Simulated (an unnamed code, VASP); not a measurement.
**CsPbI2Br: VASP beside the unnamed code**

File POSCAR:

```
CsPbI2Br
1.0
    6.3905788231      0.0000000000      0.0000000000
    0.0000000000      6.3905788231      0.0000000000
    0.0000000000      0.0000000000      5.9242421599
Cs Pb I Br
1 1 2 1
Direct
    0.5000000000      0.5000000000      0.5000000000
    0.0000000000      0.0000000000      0.0000000000
    0.0000000000      0.5000000000      0.0000000000
    0.5000000000      0.0000000000      0.0000000000
    0.0000000000      0.0000000000      0.5000000000
```

INCAR.step1

```
SYSTEM = CsPbI2Br
PREC = Accurate
ENCUT = 520
ISMEAR = 0
SIGMA = 0.01
LREAL = .FALSE.
LASPH = .TRUE.
NELM = 100
NBANDS = 30
GGA = PE
ALGO = Normal
EDIFF = 1E-4
LWAVE = .TRUE.
LCHARG = .FALSE.
```

INCAR.step2

```
SYSTEM = CsPbI2Br
PREC = Accurate
ENCUT = 520
EDIFF = 1E-7
ISMEAR = 0
SIGMA = 0.01
LREAL = .FALSE.
LASPH = .TRUE.
NELM = 100
ALGO = Normal
ISIF = 2
LWAVE = .FALSE.
LCHARG = .FALSE.
METAGGA = R2SCAN
LMIXTAU = .TRUE.
NBANDS = 30
ISTART = 1
```

The input KPOINTS:

```
Automatic mesh
0
G
  4 4 4
  0 0 0
```

Input for the unnamed code:

```yaml
crystal:
  lattice:
    - [6.3905788231, 0.0, 0.0]
    - [0.0, 6.3905788231, 0.0]
    - [0.0, 0.0, 5.9242421599]
  atoms:
    - { symbol: Cs, position: [0.5, 0.5, 0.5] }
    - { symbol: Pb, position: [0.0, 0.0, 0.0] }
    - { symbol: I, position: [0.0, 0.5, 0.0] }
    - { symbol: I, position: [0.5, 0.0, 0.0] }
    - { symbol: Br, position: [0.0, 0.0, 0.5] }
kpoints:
  mp_grid: { grid: [4, 4, 4] }
  band_path:
    path:
      - [0.0, 0.0, 0.0]
      - [0.0, 0.5, 0.0]
      - [0.5, 0.5, 0.0]
      - [0.0, 0.0, 0.5]
      - [0.0, 0.5, 0.5]
      - [0.5, 0.5, 0.5]
    npoints: 1
hamiltonian:
  xc: r2scan
scf:
  occupations: { method: fixed }
  n_extra_bands: 5
output:
  forces: true
  stress: true
  eigenvalues: true
  write_density: true
  write_potential: true
  elf: true
  volumetric_format: npy
```

Change from the starting cell: biaxial_xy strain +0.4%.

Alike in both runs: task single point; functional r2SCAN; k mesh 4 × 4 × 4; no spin polarisation.

|  | VASP | unnamed code |
| --- | --- | --- |
| version | VASP 6.6.1 | unnamed code |
| potentials or method | VASP PAW PBE potentials, release 64 (Cs_sv, Pb_d, I, Br) | plane waves, PAW |
| plane-wave cutoff (eV) | 520 | 500 |
| occupations | gaussian, width 0.01 eV | fixed |
| valence electrons in the cell | 44 | 64 |

```tsv
	VASP	unnamed code	unnamed code less VASP
gap on the k mesh at the Fermi level (eV)	1.77	1.77	-0.006
pressure (GPa)	-0.1	-0.1	0.00
traceless stress, the component that is largest in VASP (GPa)	0.11	0.10	-0.007
```

VASP's potentials were made for PBE, not for r2SCAN. VASP's potentials hold 44 valence electrons a cell and the unnamed code's 64, so a difference there can come from the potentials and not from the codes.

Neither program's run includes spin-orbit coupling.

Cost of the runs:

|  | VASP | unnamed code |
| --- | --- | --- |
| wall time | not given | 9.5 s |
| run on | 1 core | 4 threads |
| processor | Intel Xeon Platinum 8259CL (Skylake/Cascade Lake) | Arm Neoverse V1 |
| launch command | `mpirun -np 1 vasp_std > vasp.out` | `dft run input.yaml --threads 4 --pin off --max-ram 4608MiB --backend cpu --events-out ev --progress --plain --runs-dir out` |

Each time is that of a single run on a host shared with other jobs, which can slow it. A time includes anything else that the run computed. The unnamed code was a development build.
